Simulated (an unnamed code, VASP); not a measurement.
# Ni3Ge: VASP beside the unnamed code

```xyz
4
Lattice="3.6659 0.0000 0.0000 0.0000 3.5249 0.0000 0.0000 0.0000 3.5249" Properties=species:S:1:pos:R:3 pbc="T T T"
Ni    1.8330    0.0000    1.7625
Ni    0.0000    1.7625    1.7625
Ni    1.8330    1.7625    0.0000
Ge    0.0000    0.0000    0.0000
```

Change from the starting cell: strain +0.0400 x Voigt [1, 0, 0, 0, 0, 0], atoms carried along.

Alike in both runs: task single point; functional PBEsol; k mesh 14 × 14 × 14; occupations gaussian, width 0.15 eV; no spin polarisation.

|  | VASP | unnamed code |
| --- | --- | --- |
| version | VASP 6.6.1 | unnamed code |
| potentials or method | VASP PAW PBE potentials, release 64 (Ni, Ge_d) | scalar-relativistic, plane waves, PAW |
| plane-wave cutoff (eV) | 520 | 420 |
| valence electrons in the cell | 44 | 68 |

|  | VASP | unnamed code | unnamed code less VASP |
| --- | --- | --- | --- |
| gap on the k mesh at the Fermi level (eV) | none | none | - |
| pressure (GPa) | -7.4 | -7.6 | -0.22 |
| traceless stress, the component that is largest in VASP (GPa) | -3.75 | -3.80 | -0.050 |

VASP's potentials were made for PBE, not for PBEsol. A gap of «none» marks a metal or a gap that the smearing closes. VASP's potentials hold 44 valence electrons a cell and the unnamed code's 68, so a difference there can come from the potentials and not from the codes.

Cost of the runs:

|  | VASP | unnamed code |
| --- | --- | --- |
| wall time | not given | 25 s |
| run on | 1 core | 1 thread |
| processor | Intel Xeon Platinum 8259CL (Skylake/Cascade Lake) | virtual AMD Turin (Zen 5) |
| launch command | `mpirun -np 1 vasp_std > vasp.out` | `dft run input.yaml --threads 1 --pin off --max-ram 2560MiB --backend cpu --events-out ev --progress --plain --runs-dir out` |

Each time is that of a single run on a shared host, so it is rough. A run may also have computed things that aren't shown. The unnamed code was a development build.
